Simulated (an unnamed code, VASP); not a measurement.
Two plane-wave programs on Ca3W

The input INCAR:

```
SYSTEM = Ca3W
PREC = Accurate
ENCUT = 600
EDIFF = 1E-6
ISMEAR = 0
SIGMA = 0.1
LREAL = .False.
LASPH = .True.
NELM = 60
ALGO = Normal
ISIF = 3
LWAVE = .False.
LCHARG = .False.
GGA = PE
IBRION = 2
NSW = 90
EDIFFG = -0.04
```

The input KPOINTS:

```
Automatic mesh
0
Gamma
  4 4 4
  0 0 0
```

POSCAR

```
Ca3W
1.0
    4.6163418874      0.0000000000      0.0000000000
    0.0000000000      4.6163418874      0.0000000000
    0.0000000000      0.0000000000      4.6163418874
Ca W
3 1
Direct
    0.0000000000      0.5000000000      0.5000000000
    0.5000000000      0.0000000000      0.5000000000
    0.5000000000      0.5000000000      0.0000000000
    0.0000000000      0.0000000000      0.0000000000
```

Input for the unnamed code:

```yaml
crystal:
  lattice:
    - [4.6163418874, 0.0, 0.0]
    - [0.0, 4.6163418874, 0.0]
    - [0.0, 0.0, 4.6163418874]
  atoms:
    - { symbol: Ca, position: [0.0, 0.5, 0.5] }
    - { symbol: Ca, position: [0.5, 0.0, 0.5] }
    - { symbol: Ca, position: [0.5, 0.5, 0.0] }
    - { symbol: W, position: [0.0, 0.0, 0.0] }
basis:
  ecutwfc: 420
kpoints:
  mp_grid: { grid: [4, 4, 4] }
hamiltonian:
  xc: pbe
scf:
  occupations: { method: gaussian, width: 0.1 }
  lower_state_search: "off"
output:
  forces: true
  stress: true
  eigenvalues: true
relax:
  adjacent_minimum: "off"
  f_tol: 0.04
  max_steps: 70
  cell: { stress_tol: 0.4 }
```

Alike in both runs: task relaxation of cell and atoms; functional PBE; k mesh 4 × 4 × 4; occupations gaussian, width 0.1 eV; no spin polarisation.

```csv
,VASP,unnamed code
version,VASP 6.6.1,unnamed code
potentials or method,"VASP PAW PBE potentials, release 64 (Ca_sv, W_sv), cutoff 600 eV","scalar-relativistic, plane waves, PAW"
valence electrons in the cell,44,44
```

```tsv
	VASP	unnamed code	unnamed code less VASP
gap on the k mesh at the Fermi level, each at its own relaxed structure (eV)	none	none	-
relaxed volume (Å³/atom)	28.30	28.37	+0.073
relaxed length of the cell vector where the two differ most in proportion (Å)	4.837	4.841	+0.0041
```

A gap of «none» marks a metal or a gap that the smearing closes.

Neither program's run includes spin-orbit coupling. Noted on VASP's run: the volume moved by over 15 %.

Cost of the runs:

|  | unnamed code | VASP |
| --- | --- | --- |
| wall time | 8 s | not given |
| run on | 1 thread | 1 core |
| processor | Intel Xeon Platinum 8259CL (Skylake/Cascade Lake) | AMD EPYC 7R43 (Zen 3) |
| launch command | `dft run input.yaml --threads 1 --pin off --max-ram 2560MiB --backend cpu --events-out ev --progress --plain --runs-dir out` | `mpirun -np 1 vasp_std > vasp.out` |

Each time is that of a single run on a shared host, so it is rough. The unnamed code's time covers its whole relaxation, of 3 steps. The unnamed code was a development build.
